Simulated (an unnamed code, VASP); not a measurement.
One calculation of Cr, two programs

INCAR

```
SYSTEM = Cr
PREC     = Accurate       ! precision mode
ENCUT    = 520            ! plane-wave cutoff, eV
EDIFF    = 1E-6           ! SCF threshold, eV
ISMEAR   = -1             ! smearing method
SIGMA    = 0.6            ! smearing width, eV
LREAL    = .False.        ! projectors in reciprocal space
LASPH    = .True.         ! aspherical terms in the spheres
NELM     = 100            ! most SCF steps
ALGO     = Normal         ! electronic algorithm
ISIF     = 2              ! what is computed and relaxed
LWAVE    = .False.        ! write WAVECAR
LCHARG   = .False.        ! write CHGCAR
GGA      = CA             ! functional
NBANDS   = 12             ! bands
```

Contents of KPOINTS:

```
regular mesh
0
Gamma
  16 16 16
  0 0 0
```

The input POSCAR:

```
Cr
1.0
   -1.3942485114      1.3942485114      1.3942485114
    1.3942485114     -1.3942485114      1.3942485114
    1.3942485114      1.3942485114     -1.3942485114
Cr
1
Direct
    0.0000000000      0.0000000000      0.0000000000
```

Input for the unnamed code:

```yaml
crystal:
  lattice:
    - [-1.3942485114, 1.3942485114, 1.3942485114]
    - [1.3942485114, -1.3942485114, 1.3942485114]
    - [1.3942485114, 1.3942485114, -1.3942485114]
  atoms:
    - { symbol: Cr, position: [0.0, 0.0, 0.0] }
hamiltonian:
  xc: lda
  pseudopotentials:
    kind: paw
    paw:
      Cr: "pseudopotentials/Cr.paw"
basis:
  ecutwfc: 420
  fft_grid_basis: typed
kpoints:
  mp_grid: { grid: [16, 16, 16], shift: [0, 0, 0] }
magnetization:
  spin_polarized: false
scf:
  occupations: { method: fermi_dirac, width: 0.6 }
  lower_state_search: "off"
output:
  stress: true
```

Alike in both runs: task single point; functional LDA; k mesh 16 × 16 × 16; occupations fermi-dirac, width 0.6 eV; no spin polarisation.

|  | VASP | unnamed code |
| --- | --- | --- |
| version | VASP 6.6.1 | unnamed code |
| potentials or method | VASP PAW LDA potentials, release 64 (Cr_pv), cutoff 520 eV | plane waves (420 eV) with PAW, scalar-relativistic |
| valence electrons in the cell | 12 | 14 |

```tsv
	VASP	unnamed code	unnamed code less VASP
pressure (GPa)	13.9	13.6	-0.32
```

LDA's correlation is that of Perdew and Zunger in VASP and of Perdew and Wang (1992) in the unnamed code. VASP's potentials hold 12 valence electrons a cell and the unnamed code's 14, so a difference there can come from the potentials and not from the codes.

Run times:

|  | unnamed code | VASP |
| --- | --- | --- |
| wall time | 0.8 s | not given |
| run on | 2 threads | 1 core |
| processor | Arm Neoverse V1 | Intel Xeon Platinum 8488C (Sapphire Rapids) |
| launch command | `dft run input.yaml --threads 2 --pin off --max-ram 5120MiB --backend cpu --events-out ev --progress --plain --runs-dir out` | `mpirun -np 1 vasp_std > vasp.out` |

Each run was timed once on a host shared with other jobs, which can slow it. A time includes anything else that the run computed. The unnamed code was a development build. These times show the scale of the cost.
